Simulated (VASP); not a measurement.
# FrCl (F-43m) in VASP: single point with PBEsol

Aim: the single point of FrCl with PBEsol.

All numbers are computed with VASP 6.6.1; they aren't measurements. Logs are shortened: lines on timing, memory, paths and dates and some standing lists are left out, and cuts for length are marked.

## (1) The cell of the first run

The structure is cubic, space group F-43m (No. 216). The conventional cell has a = 7.813 Å, b = 7.813 Å, c = 7.813 Å, α = 90.00°, β = 90.00°, γ = 90.00°. Within 4.4 Å of Fr (site symmetry -43m) lie 4 Cl at 3.38 Å. Within 4.4 Å of Cl (site symmetry -43m) lie 4 Fr at 3.38 Å.

## (2) Single point, PBEsol

File POSCAR:

```
FrCl
1.0
    0.0000000000      3.9064706006      3.9064706006
    3.9064706006      0.0000000000      3.9064706006
    3.9064706006      3.9064706006      0.0000000000
Fr Cl
1 1
Direct
    0.0000000000      0.0000000000      0.0000000000
    0.2500000000      0.2500000000      0.2500000000
```

File INCAR.step1:

```
PREC = Accurate
ENCUT = 520
EDIFF = 1E-6
ISMEAR = 0
SIGMA = 0.05
LREAL = False
LASPH = True
NELM = 100
ALGO = Fast
ISIF = 2
LWAVE = False
LCHARG = True
GGA = PS
NBANDS = 15
```

File KPOINTS.step1:

```
regular mesh
0
Gamma
  6 6 6
```

File INCAR.step2:

```
PREC = Accurate
ENCUT = 520
EDIFF = 1E-6
ISMEAR = -5
SIGMA = 0.05
LREAL = False
LASPH = True
NELM = 100
ALGO = Fast
ISIF = 2
LWAVE = False
LCHARG = False
GGA = PS
LORBIT = 11
NBANDS = 15
NEDOS = 1001
ICHARG = 11
```

File KPOINTS.step2:

```
regular mesh
0
Gamma
  9 9 9
```

Potentials or basis: VASP PAW PBE potentials, release 64 (Fr_sv, Cl).

Run with:

```console
> cat potpaw_PBE.64/Fr_sv/POTCAR potpaw_PBE.64/Cl/POTCAR > POTCAR
> cp INCAR.step1 INCAR
> cp KPOINTS.step1 KPOINTS
> mpirun -np 1 vasp_std > vasp.out
> cp INCAR.step2 INCAR
> cp KPOINTS.step2 KPOINTS
> mpirun -np 1 vasp_std > vasp.out
```

OUTCAR:

```text
PREC = Accurate
   ENCUT = 520
   EDIFF = 1E-6
   ISMEAR = -5
   LREAL = False
   LASPH = True
   NELM = 100
   ISIF = 2
   GGA = PS
   LORBIT = 11
   ICHARG = 11

 ion  position               nearest neighbor table
   1  0.000  0.000  0.000-
   2  0.250  0.250  0.250-

  LATTYP: Found a face centered cubic cell.
 ALAT       =     7.8129412012

  Lattice vectors:

 A1 = (   0.0000000000,   3.9064706006,   3.9064706006)
 A2 = (   3.9064706006,   0.0000000000,   3.9064706006)
 A3 = (   3.9064706006,   3.9064706006,   0.0000000000)

Analysis of symmetry for initial positions (statically):
=====================================================================
 Subroutine PRICEL returns:
 Original cell was already a primitive cell.

 Routine SETGRP: Setting up the symmetry group for a
 face centered cubic supercell.

 Subroutine GETGRP returns: Found 24 space group operations
 (whereof 24 operations were pure point group operations)
 out of a pool of 48 trial point group operations.

The static configuration has the point symmetry T_d .

Analysis of symmetry for dynamics (positions and initial velocities):
=====================================================================
 Subroutine PRICEL returns:
 Original cell was already a primitive cell.

 Routine SETGRP: Setting up the symmetry group for a
 face centered cubic supercell.

 Subroutine GETGRP returns: Found 24 space group operations
 (whereof 24 operations were pure point group operations)
 out of a pool of 48 trial point group operations.

The dynamic configuration has the point symmetry T_d .

 Subroutine INISYM returns: Found 24 space group operations
 (whereof 24 operations are pure point group operations),
 and found     1 'primitive' translations

----------------------------------------------------------------------------------------

                                     Primitive cell

  volume of cell :     119.2295

  direct lattice vectors                    reciprocal lattice vectors
     0.000000000  3.906470601  3.906470601    -0.127992772  0.127992772  0.127992772
     3.906470601  0.000000000  3.906470601     0.127992772 -0.127992772  0.127992772
     3.906470601  3.906470601  0.000000000     0.127992772  0.127992772 -0.127992772

  length of vectors
     5.524583704  5.524583704  5.524583704     0.221689984  0.221689984  0.221689984

  position of ions in fractional coordinates (direct lattice)
     0.000000000  0.000000000  0.000000000
     0.250000000  0.250000000  0.250000000

  ion indices of the primitive-cell ions
   primitive index   ion index
                 1           1
                 2           2

[... 92 lines left out ...]
     AMIX     =   0.40;   BMIX     =  1.00
     AMIX_MAG =   1.60;   BMIX_MAG =  1.00
  volume/ion in A,a.u.               =      59.61       402.30
  Fermi-wavevector in a.u.,A,eV,Ry     =   0.838147  1.583868  9.557965  0.702491
  Thomas-Fermi vector in A             =   1.952154
   LORBIT       =     11    0 simple, 1 ext, 2 COOP (PROOUT), +10 PAW based schemes
   GGA     = PS    functional components
   LHFCALC =     F    Hartree Fock is set to
   AEXX    =    0.0000 exact exchange contribution
   IVDW    =     0    specifies the selected vdW correction
   LEPSILON=     F    determine dielectric tensor
   LRPA    =     F    only Hartree local field effects (RPA)
 non-spin polarized calculation
 RMM-DIIS sequential band-by-band and
 Fermi weights with tetrahedron method with Bloechl corrections
  energy-cutoff  :      520.00
  volume of cell :      119.23
 maximum number of plane-waves:      3239
 NGX is ok and might be reduce to    42

 number of electron      15.9999999 magnetization

 Free energy of the ion-electron system (eV)
  ---------------------------------------------------
  ext. energy  EPLUGINS =         0.00000000
  ---------------------------------------------------
  free energy    TOTEN  =        -6.41662632 eV

  energy without entropy =       -6.41662632  energy(sigma->0) =       -6.41662632

 E-fermi :  -2.3694     XC(G=0):  -6.0685

 val. band max:       -2.3786880472   @ k =  -0.4444   0.4444   0.0000
 cond. band min:       1.6805004307   @ k =   0.0000   0.0000   0.0000
 fundamental gap:      4.0591884779
 Fermi energy:        -2.3693615489

 k-point     1 :       0.0000    0.0000    0.0000
  band No.  band energies     occupation
      1     -23.5134      2.00000
      2     -14.2624      2.00000
      3      -7.2960      2.00000
      4      -7.2960      2.00000
      5      -7.2960      2.00000
      6      -2.7177      2.00000
      7      -2.7177      2.00000
      8      -2.7177      2.00000
      9       1.6805      0.00000
     10       5.5133      0.00000
     11       5.5133      0.00000
     12       6.2028      0.00000
     13       6.2028      0.00000
     14       6.2028      0.00000
[... 401 lines left out ...]
      2     -14.3209      2.00000
      3      -7.4466      2.00000
      4      -7.4466      2.00000
      5      -7.2463      2.00000
      6      -2.9220      2.00000
      7      -2.3836      2.00000
      8      -2.3836      2.00000
      9       3.7254      0.00000
     10       3.8592      0.00000
     11       5.9125      0.00000
     12       6.6598      0.00000
     13       6.6598      0.00000
     14       6.8606      0.00000
     15       7.1857      0.00000

 [... further k-points ...]
[... 5 lines left out ...]
  --------------------------------------------------------------------------------------
  -------------------------------------------------------------------------------------
  Total       -0.0008116     -0.0008116     -0.0008116      0.0000000      0.0000000      0.0000000
  in kB       -0.0109065     -0.0109065     -0.0109065      0.0000000      0.0000000      0.0000000
  external PRESSURE =      -0.0109065 kB  Pullay stress =       0.0000000 kB

 VOLUME and BASIS-vectors are now :
 -----------------------------------------------------------------------------
  energy-cutoff  :      520.00
  volume of cell :      119.23
      direct lattice vectors                 reciprocal lattice vectors
     0.000000000  3.906470601  3.906470601    -0.127992772  0.127992772  0.127992772
     3.906470601  0.000000000  3.906470601     0.127992772 -0.127992772  0.127992772
     3.906470601  3.906470601  0.000000000     0.127992772  0.127992772 -0.127992772

 POSITION                                       TOTAL-FORCE (eV/Angst)
 -----------------------------------------------------------------------------------
      0.00000      0.00000      0.00000         0.000000     -0.000000     -0.000000
      1.95324      1.95324      1.95324        -0.000000      0.000000      0.000000
 -----------------------------------------------------------------------------------
    total drift:                               -0.000000     -0.000000     -0.000000

  FREE ENERGIE OF THE ION-ELECTRON SYSTEM (eV)
  ---------------------------------------------------
  free  energy   TOTEN  =        -6.4166263234 eV

  energy  without entropy=       -6.4166263234  energy(sigma->0) =       -6.41662632

 total charge

# of ion       s       p       d       f       tot
--------------------------------------------------
    1        1.944   5.147   0.051   0.011   7.154
    2        1.582   3.524   0.000   0.000   5.106
--------------------------------------------------
tot          3.526   8.671   0.051   0.011  12.260
```

It took 2.3 min on 1 thread of Intel Xeon Platinum 8375C at 2.90GHz (Ice Lake), shared host; peak memory 0.29 GiB.

Results:

```yaml
Valence_electrons_inside_the_program's_atomic_spheres: Fr 7.15; Cl 5.11
```

Levels at points of the mesh, in eV from the valence-band top:
```tsv
k point	band 5	band 6	band 7	band 8	band 9	band 10	band 11	band 12
(0.00, 0.00, 0.00)	-4.92	-0.34	-0.34	-0.34	4.06	7.89	7.89	8.58
```

Caveat: the PAW data sets were made with another functional, which shifts forces and pressure a little; spin-orbit coupling is left out, which moves the levels of the heavy elements.
